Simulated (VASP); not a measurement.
# LiCl (F-43m) in VASP: settings compared

LiCl is run at these levels: LDA, r2SCAN, HSE06, PBE0; tasks: relaxation of cell and atoms, single point.

Everything below comes from runs of VASP 6.6.1. Logs are shortened: lines on timing, memory, paths and dates and some standing lists are left out, and cuts for length are marked.

### 1 The cell of the first run

Symmetry: F-43m, No. 216, cubic system. Conventional cell: a = 5.515 Å, b = 5.515 Å, c = 5.515 Å, α = 90.00°, β = 90.00°, γ = 90.00°. Within 3.2 Å of Li (site symmetry -43m) lie 4 Cl at 2.39 Å. Cl (site symmetry -43m) has 4 Li at 2.39 Å within 3.2 Å.

### 2 Relaxation of cell and atoms, LDA

Input file INCAR:

```
SYSTEM = LiCl
PREC = Accurate
ENCUT = 600
EDIFF = 1E-7
ISMEAR = -1
SIGMA = 0.02
LREAL = .FALSE.
LASPH = .TRUE.
NELM = 100
ALGO = Normal
ISIF = 3
LWAVE = .FALSE.
LCHARG = .FALSE.
GGA = CA
IBRION = 2
NSW = 80
EDIFFG = -0.005
```

Input file KPOINTS:

```
regular mesh
0
G
  8 8 8
  0 0 0
```

Input file POSCAR:

```
LiCl
1.0
    0.0000000000      2.7574202021      2.7574202021
    2.7574202021      0.0000000000      2.7574202021
    2.7574202021      2.7574202021      0.0000000000
Li Cl
1 1
Direct
    0.0000000000      0.0000000000      0.0000000000
    0.2500000000      0.2500000000      0.2500000000
```

Potentials or basis: VASP PAW LDA potentials, release 64 (Li_sv, Cl).

Run with:

```
> cat potpaw_LDA.64/Li_sv/POTCAR potpaw_LDA.64/Cl/POTCAR > POTCAR
> mpirun -np 1 vasp_std > vasp.out
```

OUTCAR:

```text
SYSTEM = LiCl
   PREC = Accurate
   ENCUT = 600
   EDIFF = 1E-7
   ISMEAR = -1
   LREAL = .FALSE.
   LASPH = .TRUE.
   NELM = 100
   ISIF = 3
   GGA = CA
   IBRION = 2
   NSW = 80
   EDIFFG = -0.005

 ion  position               nearest neighbor table
   1  0.000  0.000  0.000-   2 2.39   2 2.39   2 2.39   2 2.39
   2  0.250  0.250  0.250-   1 2.39   1 2.39   1 2.39   1 2.39

  LATTYP: Found a face centered cubic cell.
 ALAT       =     5.5148404042

  Lattice vectors:

 A1 = (   0.0000000000,   2.7574202021,   2.7574202021)
 A2 = (   2.7574202021,   0.0000000000,   2.7574202021)
 A3 = (   2.7574202021,   2.7574202021,   0.0000000000)

Analysis of symmetry for initial positions (statically):
=====================================================================
 Subroutine PRICEL returns:
 Original cell was already a primitive cell.

 Routine SETGRP: Setting up the symmetry group for a
 face centered cubic supercell.

 Subroutine GETGRP returns: Found 24 space group operations
 (whereof 24 operations were pure point group operations)
 out of a pool of 48 trial point group operations.

The static configuration has the point symmetry T_d .

Analysis of symmetry for dynamics (positions and initial velocities):
=====================================================================
 Subroutine PRICEL returns:
 Original cell was already a primitive cell.

 Routine SETGRP: Setting up the symmetry group for a
 face centered cubic supercell.

 Subroutine GETGRP returns: Found 24 space group operations
 (whereof 24 operations were pure point group operations)
 out of a pool of 48 trial point group operations.

The dynamic configuration has the point symmetry T_d .

 Subroutine INISYM returns: Found 24 space group operations
 (whereof 24 operations are pure point group operations),
 and found     1 'primitive' translations

----------------------------------------------------------------------------------------

                                     Primitive cell

  volume of cell :      41.9314

  direct lattice vectors                    reciprocal lattice vectors
     0.000000000  2.757420202  2.757420202    -0.181328910  0.181328910  0.181328910
     2.757420202  0.000000000  2.757420202     0.181328910 -0.181328910  0.181328910
     2.757420202  2.757420202  0.000000000     0.181328910  0.181328910 -0.181328910

  length of vectors
     3.899581047  3.899581047  3.899581047     0.314070885  0.314070885  0.314070885

  position of ions in fractional coordinates (direct lattice)
     0.000000000  0.000000000  0.000000000
     0.250000000  0.250000000  0.250000000

  ion indices of the primitive-cell ions
   primitive index   ion index
                 1           1
                 2           2

----------------------------------------------------------------------------------------

 KPOINTS: regular mesh

Automatic generation of k-mesh.
 Grid dimensions read from file:
 generate k-points for:    8    8    8

 Generating k-lattice:

  Cartesian coordinates                     Fractional coordinates (reciprocal lattice)
    -0.022666114  0.022666114  0.022666114     0.125000000  0.000000000  0.000000000
     0.022666114 -0.022666114  0.022666114     0.000000000  0.125000000  0.000000000
     0.022666114  0.022666114 -0.022666114     0.000000000  0.000000000  0.125000000

  Length of vectors
     0.039258861  0.039258861  0.039258861

  Shift w.r.t. Gamma in fractional coordinates (k-lattice)
     0.000000000  0.000000000  0.000000000

 Subroutine IBZKPT returns following result:
 ===========================================

 Found     29 irreducible k-points:

 Following reciprocal coordinates:
            Coordinates               Weight
  0.000000  0.000000  0.000000      1.000000
  0.125000  0.000000  0.000000      8.000000
  0.250000  0.000000  0.000000      8.000000
  0.375000  0.000000  0.000000      8.000000
  0.500000  0.000000  0.000000      4.000000
  0.125000  0.125000  0.000000      6.000000
[... 16 lines left out ...]
  0.500000  0.250000  0.125000     48.000000
 -0.375000  0.250000  0.125000     24.000000
 [... further k-points ...]
   k-points           NKPTS =     29   k-points in BZ     NKDIM =     29   number of bands    NBANDS=      9
   number of dos      NEDOS =    301   number of ions     NIONS =      2
   total plane-waves  NPLWV =  32768
   dimension x,y,z NGX =    32 NGY =   32 NGZ =   32
   dimension x,y,z NGXF=    64 NGYF=   64 NGZF=   64
   ions per type =               1   1
   NGX,Y,Z   is equivalent  to a cutoff of  13.64, 13.64, 13.64 a.u.
   NGXF,Y,Z  is equivalent  to a cutoff of  27.28, 27.28, 27.28 a.u.
 SYSTEM =  LiCl
   PREC   = accura    normal or accurate (medium, high low for compatibility)
   ISTART =      0    job   : 0-new  1-cont  2-samecut
   ICHARG =      2    charge: 1-file 2-atom 10-const
   ISPIN  =      1    spin polarized calculation?
   LNONCOLLINEAR =      F non collinear calculations
   LSORBIT =      F    spin-orbit coupling
   LASPH  =      T    aspherical Exc in radial PAW
   ENCUT  =  600.0 eV  44.10 Ry    6.64 a.u.   7.79  7.79  7.79*2*pi/ulx,y,z
   NELM   =    100;   NELMIN=  2; NELMDL= -5     # of ELM steps
   EDIFF  = 0.1E-06   stopping-criterion for ELM
   LREAL  =      F    real-space projection
   EDIFFG = -.5E-02   stopping-criterion for IOM
   NSW    =     80    number of steps for IOM
   IBRION =      2    ionic relax: 0-MD 1-quasi-New 2-CG
   NFREE  =      1    steps in history (QN), initial steepest desc. (CG)
   ISIF   =      3    stress and relaxation
   ISYM   =      2    0-nonsym 1-usesym 2-fastsym
   POTIM  = 0.5000    time-step for ionic-motion
   TEBEG  =    0.0;   TEEND  =   0.0 temperature during run
   PSTRESS=    0.0 pullay stress
   NELECT =      10.0000    total number of electrons
   NUPDOWN=      -1.0000    fix difference up-down
   EMIN   =  10.00;   EMAX   =-10.00  energy-range for DOS
   EFERMI =   0.00;   METHOD = LEGACY
   ISMEAR =    -1;   SIGMA  =   0.02  broadening in eV -4-tet -1-fermi 0-gaus
   EFERMI_NEDOS =   21; number of points for ismear=-14 and -15
   IALGO  =     38    algorithm
   IMIX   =      4    mixing-type and parameters
     AMIX     =   0.40;   BMIX     =  1.00
     AMIX_MAG =   1.60;   BMIX_MAG =  1.00
  volume/ion in A,a.u.               =      20.97       141.48
  Fermi-wavevector in a.u.,A,eV,Ry     =   1.015224  1.918495 14.023250  1.030680
  Thomas-Fermi vector in A             =   2.148497
   LORBIT       =      0    0 simple, 1 ext, 2 COOP (PROOUT), +10 PAW based schemes
   GGA     = CA    functional components
   LHFCALC =     F    Hartree Fock is set to
   AEXX    =    0.0000 exact exchange contribution
   IVDW    =     0    specifies the selected vdW correction
   LEPSILON=     F    determine dielectric tensor
   LRPA    =     F    only Hartree local field effects (RPA)
 conjugate gradient relaxation of ions
 non-spin polarized calculation
  energy-cutoff  :      600.00
  volume of cell :       41.93
 maximum number of plane-waves:      1424
   NGX = 15   NGY = 15   NGZ = 15

--------------------------------------- Ionic step        1  -------------------------------------------

 number of electron      10.0000009 magnetization

 Free energy of the ion-electron system (eV)
  ---------------------------------------------------
  ext. energy  EPLUGINS =         0.00000000
  ---------------------------------------------------
  free energy    TOTEN  =        -7.98178766 eV

  energy without entropy =       -7.98178766  energy(sigma->0) =       -7.98178766

------------------------ aborting loop because EDIFF is reached ----------------------------------------

  FORCE on cell =-STRESS in cart. coord.  units (eV):
  Direction    XX          YY          ZZ          XY          YZ          ZX
  --------------------------------------------------------------------------------------
  -------------------------------------------------------------------------------------
  Total       -0.6801658     -0.6801658     -0.6801658      0.0000000      0.0000000      0.0000000
  in kB      -25.9888190    -25.9888190    -25.9888190      0.0000000      0.0000000      0.0000000
  external PRESSURE =     -25.9888190 kB  Pullay stress =       0.0000000 kB

 VOLUME and BASIS-vectors are now :
 -----------------------------------------------------------------------------
  energy-cutoff  :      600.00
  volume of cell :       41.93
      direct lattice vectors                 reciprocal lattice vectors
     0.000000000  2.757420202  2.757420202    -0.181328910  0.181328910  0.181328910
     2.757420202  0.000000000  2.757420202     0.181328910 -0.181328910  0.181328910
     2.757420202  2.757420202  0.000000000     0.181328910  0.181328910 -0.181328910
[... 73 lines left out ...]
 POSITION                                       TOTAL-FORCE (eV/Angst)
 -----------------------------------------------------------------------------------
      0.00000      0.00000      0.00000        -0.000000      0.000000      0.000000
      1.33310      1.33310      1.33310         0.000000     -0.000000     -0.000000
 -----------------------------------------------------------------------------------
    total drift:                               -0.000000     -0.000000     -0.000000

  FREE ENERGIE OF THE ION-ELECTRON SYSTEM (eV)
  ---------------------------------------------------
  free  energy   TOTEN  =        -8.0200654595 eV

  energy  without entropy=       -8.0200654595  energy(sigma->0) =       -8.02006546

--------------------------------------- Ionic step        4  -------------------------------------------

 number of electron       9.9999996 magnetization

 Free energy of the ion-electron system (eV)
  ---------------------------------------------------
  ext. energy  EPLUGINS =         0.00000000
  ---------------------------------------------------
  free energy    TOTEN  =        -8.02027321 eV

  energy without entropy =       -8.02027321  energy(sigma->0) =       -8.02027321

 E-fermi :  -0.3895     XC(G=0):  -8.5641

 val. band max:       -0.7788811526   @ k =   0.0000   0.0000   0.0000
 cond. band min:       5.1563030066   @ k =   0.0000   0.0000   0.0000
 fundamental gap:      5.9351841592
 Fermi energy:        -0.3894556306

 k-point     1 :       0.0000    0.0000    0.0000
  band No.  band energies     occupation
      1     -42.4403      2.00000
      2     -13.6332      2.00000
      3      -0.7789      2.00000
      4      -0.7789      2.00000
      5      -0.7789      2.00000
      6       5.1563      0.00000
      7       9.1896      0.00000
      8       9.1896      0.00000
      9       9.1896      0.00000

 k-point     2 :       0.1250    0.0000    0.0000
  band No.  band energies     occupation
      1     -42.4399      2.00000
      2     -13.5823      2.00000
      3      -1.2277      2.00000
      4      -0.8347      2.00000
      5      -0.8347      2.00000
      6       5.5909      0.00000
      7       9.3602      0.00000
      8       9.3809      0.00000
      9       9.3809      0.00000
[... 253 lines left out ...]
 k-point    24 :      -0.3750    0.2500    0.1250
  band No.  band energies     occupation
      1     -42.4370      2.00000
      2     -13.1975      2.00000
      3      -2.9093      2.00000
      4      -1.7296      2.00000
      5      -1.3980      2.00000
      6       7.8009      0.00000
      7       8.3879      0.00000
      8      10.6359      0.00000
      9      11.0954      0.00000

 [... further k-points ...]

------------------------ aborting loop because EDIFF is reached ----------------------------------------

  FORCE on cell =-STRESS in cart. coord.  units (eV):
  Direction    XX          YY          ZZ          XY          YZ          ZX
  --------------------------------------------------------------------------------------
  -------------------------------------------------------------------------------------
  Total        0.0042152      0.0042152      0.0042152     -0.0000000      0.0000000      0.0000000
  in kB        0.1796242      0.1796242      0.1796242     -0.0000000      0.0000000      0.0000000
  external PRESSURE =       0.1796242 kB  Pullay stress =       0.0000000 kB

 VOLUME and BASIS-vectors are now :
 -----------------------------------------------------------------------------
  energy-cutoff  :      600.00
  volume of cell :       37.60
      direct lattice vectors                 reciprocal lattice vectors
     0.000000000  2.658967049  2.658967049    -0.188042947  0.188042947  0.188042947
     2.658967049  0.000000000  2.658967049     0.188042947 -0.188042947  0.188042947
     2.658967049  2.658967049  0.000000000     0.188042947  0.188042947 -0.188042947

 POSITION                                       TOTAL-FORCE (eV/Angst)
 -----------------------------------------------------------------------------------
      0.00000      0.00000      0.00000         0.000000      0.000000     -0.000000
      1.32948      1.32948      1.32948        -0.000000     -0.000000      0.000000
 -----------------------------------------------------------------------------------
    total drift:                               -0.000000     -0.000000     -0.000000

  FREE ENERGIE OF THE ION-ELECTRON SYSTEM (eV)
  ---------------------------------------------------
  free  energy   TOTEN  =        -8.0202732149 eV

  energy  without entropy=       -8.0202732149  energy(sigma->0) =       -8.02027321

 reached required accuracy - stopping structural energy minimisation
```

Wall time 54 s (1 thread of Oxide Virtual Turin-like, shared host); peak memory 0.12 GiB.

What came out:

```yaml
Free_energy: -8.0203 eV
Relaxed_volume: 18.80 Å³/atom
Relaxed_cell: a = 3.760 Å, b = 3.760 Å, c = 3.760 Å, α = 60.00°, β = 60.00°, γ = 60.00°
Space_group_after_relaxing_to_0.1_Å: F-43m (No. 216)
Energy_gained_by_relaxing: 19.2 meV/atom
Ionic_steps: 4
Pressure_after_relaxing: 0.0 GPa
Band_gap_on_the_k_mesh: 5.94 eV
```

The path:
```
step  energy change (eV)  largest force (eV/Å)  pressure (GPa)  volume (Å³)
   1              0.0000                0.0000           -2.60        41.93
   2             -0.0267                0.0000           -1.56        39.90
   3             -0.0383                0.0000           -0.22        37.91
   4             -0.0385                0.0000            0.02        37.60
```

Final structure:
```
CELL_PARAMETERS angstrom
0.00000 2.65897 2.65897
2.65897 0.00000 2.65897
2.65897 2.65897 0.00000
ATOMIC_POSITIONS crystal
Li 0.00000 0.00000 0.00000
Cl 0.25000 0.25000 0.25000
```

Caveat: the cutoff is under 1.25 times the usual one of these potentials, so pressure, stress and relaxed cells hold a basis-set (Pulay) error; the structure was generated, so it needn't be the stable form of LiCl. A k mesh can miss the band edges.

[end of part 1 of 2]
